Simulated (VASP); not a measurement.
Set up this calculation in VASP 6.6.1, as the native input.

| Quantity | Value |
| --- | --- |
| Task | single point |
| Functional | PBE |
| Potentials or basis | VASP PAW PBE potentials, release 64 (Ta_pv, N) |
| Cutoff | 520 eV |
| k mesh | 24 × 24 × 12 |
| Occupations | gaussian, width 0.1 eV |
| Spin | no spin polarisation |
| Dipole correction | no |
| Further INCAR settings | ALGO = Fast; EDIFF = 1e-06; NBANDS = 24 |

The structure of TaN lies in POSCAR:

```
TaN
1.0
    3.0500010905      0.0000000000      0.0000000000
   -1.5250005453      2.6413784260      0.0000000000
    0.0000000000      0.0000000000      4.9400000000
Ta N
2 2
Direct
    0.3333333333      0.6666666667      0.0000000000
    0.6666666667      0.3333333333      0.5000000000
    0.3333333333      0.6666666667      0.3850000000
    0.6666666667      0.3333333333      0.8850000000
```

One way to write it, as run:

INCAR

```
SYSTEM = TaN
PREC = Accurate
ENCUT = 520
EDIFF = 1E-6
ISMEAR = 0
SIGMA = 0.1
LREAL = .False.
LASPH = .True.
NELM = 60
ALGO = Fast
ISIF = 2
LWAVE = .False.
LCHARG = .False.
GGA = PE
NBANDS = 24
```

KPOINTS

```
regular mesh
0
Gamma
  24 24 12
  0 0 0
```

Potentials or basis: VASP PAW PBE potentials, release 64 (Ta_pv, N).

Command:

```console
$ cat potpaw_PBE.64/Ta_pv/POTCAR potpaw_PBE.64/N/POTCAR > POTCAR
$ mpirun -np 1 vasp_std > vasp.out
```

Results of the run:

The pressure is 140.3 GPa and the largest force is 2.367 eV/Å. The band gap on the k mesh is zero (bands 16 and 17 overlap by 2.86 eV).

Caveat: the stress differs along the axes, from 123 to 149 GPa; spin-orbit coupling is left out, which moves the levels of the heavy elements; forces of over 1 eV/Å act on the atoms, so gaps and moduli don't describe the material at rest.

Wall time 6 min on 1 thread of Oxide Virtual Turin-like Processor (shared host), peak memory 0.4 GiB.
